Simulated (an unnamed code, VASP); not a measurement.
**Two plane-wave programs on AlN**

The input INCAR:

```
  PREC = Accurate
  ENCUT = 600
  EDIFF = 1E-7
  ISMEAR = 0
  SIGMA = 0.1
  LREAL = F
  LASPH = T
  NELM = 60
  ALGO = Normal
  ISIF = 3
  LWAVE = F
  LCHARG = F
  GGA = PE
  IVDW = 12
  IBRION = 2
  NSW = 80
  EDIFFG = -0.05
```

KPOINTS

```
regular mesh
0
Gamma
  12 12 12
```

File POSCAR:

```
AlN
1.0
    1.4309353038      0.8261508828      3.7626108303
   -1.4309353038      0.8261508828      3.7626108303
    0.0000000000     -1.6523017657      3.7626108303
Al N
1 1
Direct
    0.9996975442      0.9996975442      0.9996975442
    0.3327354558      0.3327354558      0.3327354558
```

Input for the unnamed code:

```yaml
crystal:
  lattice:
    - [1.4309353038, 0.8261508828, 3.7626108303]
    - [-1.4309353038, 0.8261508828, 3.7626108303]
    - [0.0, -1.6523017657, 3.7626108303]
  atoms:
    - { symbol: Al, position: [0.9996975442, 0.9996975442, 0.9996975442] }
    - { symbol: "N", position: [0.3327354558, 0.3327354558, 0.3327354558] }
basis:
  ecutwfc: 420
kpoints:
  mp_grid: { grid: [12, 12, 12] }
hamiltonian:
  xc: pbe
  dispersion: d3bj
scf:
  occupations: { method: gaussian, width: 0.1 }
output:
  forces: true
  stress: true
  eigenvalues: true
relax:
  adjacent_minimum: "off"
  f_tol: 0.05
  max_steps: 60
  cell: { stress_tol: 0.5 }
```

Alike in both runs: task relaxation of cell and atoms; functional PBE; dispersion D3(BJ); k mesh 12 × 12 × 12; occupations gaussian, width 0.1 eV; no spin polarisation.

|  | VASP | unnamed code |
| --- | --- | --- |
| version | VASP 6.6.1 | unnamed code |
| potentials or method | VASP PAW PBE potentials, release 64 (Al, N), cutoff 600 eV | scalar-relativistic, plane waves, PAW |
| valence electrons in the cell | 8 | 8 |

VASP gave:

| Item | Value |
| --- | --- |
| gap on the k mesh at the Fermi level, each at its own relaxed structure (eV) | 3.31 |
| relaxed volume (Å³/atom) | 10.43 |
| relaxed cell length with the largest relative difference (Å) | 3.088 |

What did the unnamed code give for the same quantities?

gap on the k mesh at the Fermi level, each at its own relaxed structure (eV): 3.32; relaxed volume (Å³/atom): 10.44; relaxed cell length with the largest relative difference (Å): 3.091.

Noted on VASP's run: the volume moved by over 15 %.

Time and hardware:

- unnamed code: 24 s of wall time on 1 thread of an AMD EPYC 9R45 (Zen 5), started by `dft run input.yaml --threads 1 --pin off --max-ram 2560MiB --backend cpu --events-out ev --progress --plain --runs-dir out`.

Each run was timed once on a host shared with other jobs, which can slow it. The unnamed code's time covers its whole relaxation, of 13 steps. The unnamed code was a development build.
